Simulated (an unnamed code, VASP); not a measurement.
C in VASP and in the unnamed code

INCAR

```
SYSTEM = C
PREC     = Accurate       ! precision mode
ENCUT    = 520            ! plane-wave cutoff, eV
EDIFF    = 1E-6           ! SCF threshold, eV
ISMEAR   = 0              ! smearing method
SIGMA    = 0.15           ! smearing width, eV
LREAL    = .FALSE.        ! projectors in reciprocal space
LASPH    = .TRUE.         ! aspherical terms in the spheres
NELM     = 60             ! most SCF steps
ALGO     = Normal         ! electronic algorithm
ISIF     = 2              ! what is computed and relaxed
LWAVE    = .FALSE.        ! write WAVECAR
LCHARG   = .FALSE.        ! write CHGCAR
GGA      = PE             ! functional
IVDW     = 12             ! dispersion correction
NBANDS   = 11             ! bands
```

KPOINTS

```
regular mesh
0
G
  21 21 12
  0 0 0
```

POSCAR

```
C
1.0
    2.4235002309      0.0000000000      0.0000000000
   -1.2117501155      2.0988127660      0.0000000000
    0.0000000000      0.0000000000      3.5123178780
C
2
Direct
    0.3427033926      0.6854067852      0.0000000000
    0.6572966074      0.3145932148      0.0000000000
```

Input for the unnamed code:

```yaml
crystal:
  lattice:
    - [2.4235002309, 0.0, 0.0]
    - [-1.2117501155, 2.098812766, 0.0]
    - [0.0, 0.0, 3.512317878]
  atoms:
    - { symbol: C, position: [0.3427033926, 0.6854067852, 0.0] }
    - { symbol: C, position: [0.6572966074, 0.3145932148, 0.0] }
basis:
  ecutwfc: 520.0
kpoints:
  mp_grid: { grid: [21, 21, 12] }
hamiltonian:
  xc: pbe
  pseudopotentials: { kind: paw, paw: { folder: soft_1 } }
  dispersion: d3bj
scf:
  occupations: { method: gaussian, width: 0.15 }
output:
  forces: true
  stress: true
  eigenvalues: true
```

Change from the starting cell: mode 6 frozen in at +0.040 Å, equal normal strain along x, y and z -0.0167.

Alike in both runs: task single point; functional PBE; dispersion D3(BJ); k mesh 21 × 21 × 12; occupations gaussian, width 0.15 eV; no spin polarisation.

|  | VASP | unnamed code |
| --- | --- | --- |
| version | VASP 6.6.1 | unnamed code |
| potentials or method | VASP PAW PBE potentials, release 64 (C) | scalar-relativistic, plane waves, PAW |
| plane-wave cutoff (eV) | 520 | 520 |
| valence electrons in the cell | 8 | 8 |

VASP gave:

* gap on the k mesh at the Fermi level (eV): none
* pressure (GPa): 19.1
* traceless stress, the component that is largest in VASP (GPa): 21.74
* rms of the force components (eV/Å): 3.041

Question: What did the unnamed code give for the same quantities?

Answer: gap on the k mesh at the Fermi level (eV): none; pressure (GPa): 18.7; traceless stress, the component that is largest in VASP (GPa): 21.37; rms of the force components (eV/Å): 3.039.

Atom by atom the forces differ by 0.002 eV/Å (rms over components). A gap of «none» marks a metal or a gap that the smearing closes.

Run times:

- unnamed code: 19 s of wall time on 1 thread of an Arm Neoverse N1, started by `dft run input.yaml --threads 1 --pin off --max-ram 2048MiB --backend cpu --events-out ev --progress --plain --runs-dir out`.

Each run was timed once on a host shared with other jobs, which can slow it. A time includes anything else that the run computed. The unnamed code was a development build. These times show the scale of the cost.
